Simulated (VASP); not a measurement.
Set up this calculation in VASP 6.6.1, as the native input.

* Task: relaxation of cell and atoms
* Functional: PBE
* Potentials or basis: VASP PAW PBE potentials, release 64 (Zn, Si, N)
* Cutoff: 600 eV
* k mesh: 6 × 6 × 2
* Occupations: gaussian, width 0.1 eV
* Spin: collinear spin, ferromagnetic start
* Starting moments: [0.0, 0.0, 0.0, 1.0, 1.0, 1.0] μB
* Dipole correction: no
* Further INCAR settings: ALGO = Normal; EDIFF = 1e-07; IBRION = 2; EDIFFG = -0.04; NSW = 90; ISIF = 3

The structure of Zn2SiN3 lies in POSCAR:

```
Zn2SiN3
1.0
    3.5980417800      0.0000000000      0.0000000000
   -1.7990208900      3.1159955900      0.0000000000
    0.0000000000      0.0000000000      8.2502923700
Zn Si N
2 1 3
Direct
    0.0000000000      0.0000000000      0.7159015700
    0.0000000000      0.0000000000      0.2840984300
    0.0000000000      0.0000000000      0.5000000000
    0.3333333300      0.6666666700      0.5000000000
    0.6666666700      0.3333333300      0.5000000000
    0.0000000000      0.0000000000      0.0000000000
```

The cell was generated, and may not be a known phase.

One way to write it, as run:

INCAR

```
SYSTEM = Zn2SiN3
  PREC = Accurate
  ENCUT = 600
  EDIFF = 1E-7
  ISMEAR = 0
  SIGMA = 0.1
  LREAL = .False.
  LASPH = .True.
  NELM = 150
  ALGO = Normal
  ISIF = 3
  LWAVE = .False.
  LCHARG = .False.
  ISPIN = 2
  MAGMOM = 0 0 0 1 1 1
  LORBIT = 11
  GGA = PE
  IBRION = 2
  NSW = 90
  EDIFFG = -0.04
```

KPOINTS

```
Automatic mesh
0
Gamma
  6 6 2
  0 0 0
```

Potentials or basis: VASP PAW PBE potentials, release 64 (Zn, Si, N).

Launch:

```sh
$ cat potpaw_PBE.64/Zn/POTCAR potpaw_PBE.64/Si/POTCAR potpaw_PBE.64/N/POTCAR > POTCAR
$ mpirun -np 1 vasp_std > vasp.out
```

Results of the run:

```json
{
  "Relaxed volume": "15.42 Å³/atom",
  "Relaxed cell": "a = 3.531 Å, b = 3.531 Å, c = 8.570 Å, α = 90.00°, β = 90.00°, γ = 120.00°",
  "Space group after relaxing (to 0.1 Å)": "P6/mmm (No. 191)",
  "Energy gained by relaxing": "1180.7 meV/atom",
  "Ionic steps": "13",
  "Pressure after relaxing": "0.0 GPa",
  "Largest force after relaxing": "0.005 eV/Å",
  "Net moment": "1.46 μB per cell",
  "Site moments": "Zn +0.05; Si -0.01; N +0.07, +0.81 (each value once) μB",
  "Valence electrons inside the program's atomic spheres": "Zn 10.78; Si 1.46; N 3.52, 3.51 (each value once)"
}
```

Caveat: the k points lie up to 0.37 Å⁻¹ apart in the final cell.

Wall time 41 min on 1 thread of Intel Xeon 8259CL (shared host), peak memory 0.29 GiB.
